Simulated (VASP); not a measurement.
## Be3CdO4: single point with PBE

Be3CdO4:

```xyz
8
Lattice="5.1830 0.0000 0.0000 0.0000 5.1830 0.0000 0.0000 0.0000 4.6896" Properties=species:S:1:pos:R:3 pbc="T T T"
Be    2.5915    0.0000    0.2471
Be    0.0000    2.5915    0.2471
Be    2.5915    2.5915    4.1286
Cd    2.5915    2.5915    1.7846
O     3.3701    0.0000    3.6444
O     1.8129    0.0000    3.6444
O     0.0000    3.3701    3.6444
O     0.0000    1.8129    3.6444
```

The cell was generated, and may not be a known phase.

- Program: VASP 6.6.1
- Task: single point
- Functional: PBE
- Potentials or basis: VASP PAW PBE potentials, release 64 (Be, Cd, O)
- Cutoff: 600 eV
- k mesh: 3 × 3 × 2
- Occupations: gaussian, width 0.15 eV
- Spin: no spin polarisation
- Dipole correction: no
- Further INCAR settings: ALGO = Normal; EDIFF = 1e-06; NBANDS = 31

```json
{
  "Pressure": "0.6 GPa",
  "Largest force": "0.223 eV/Å",
  "Band gap on the k mesh": "zero (bands 21 and 22 overlap by 0.29 eV)"
}
```

Forces on the atoms (eV/Å):
```
Be   0.000  0.000  0.129
Be   0.000  0.000  0.129
Be   0.000  0.000  0.036
Cd   0.000  0.000 -0.024
O    0.213  0.000 -0.068
O   -0.213  0.000 -0.068
O    0.000  0.213 -0.068
O    0.000 -0.213 -0.068
```

Stress tensor (GPa, compression positive):
```
 0.93  0.00  0.00
 0.00  0.93  0.00
 0.00  0.00 -0.01
```

Levels at points of the mesh, in eV from the Fermi level:
| k point | band 19 | band 20 | band 21 | band 22 | band 23 | band 24 |
| --- | --- | --- | --- | --- | --- | --- |
| (0.00, 0.00, 0.00) | -1.94 | 0.16 | 0.22 | 1.76 | 1.76 | 1.85 |
| (0.00, 0.00, 0.50) | -2.14 | -1.93 | 0.22 | 1.64 | 1.64 | 2.39 |

It took 49 s on 1 thread of Intel Xeon 8481C (shared host), peak memory 0.25 GiB.

Caveat: the k points lie up to 0.67 Å⁻¹ apart; semilocal functionals underestimate gaps, and a narrow one can read as zero.
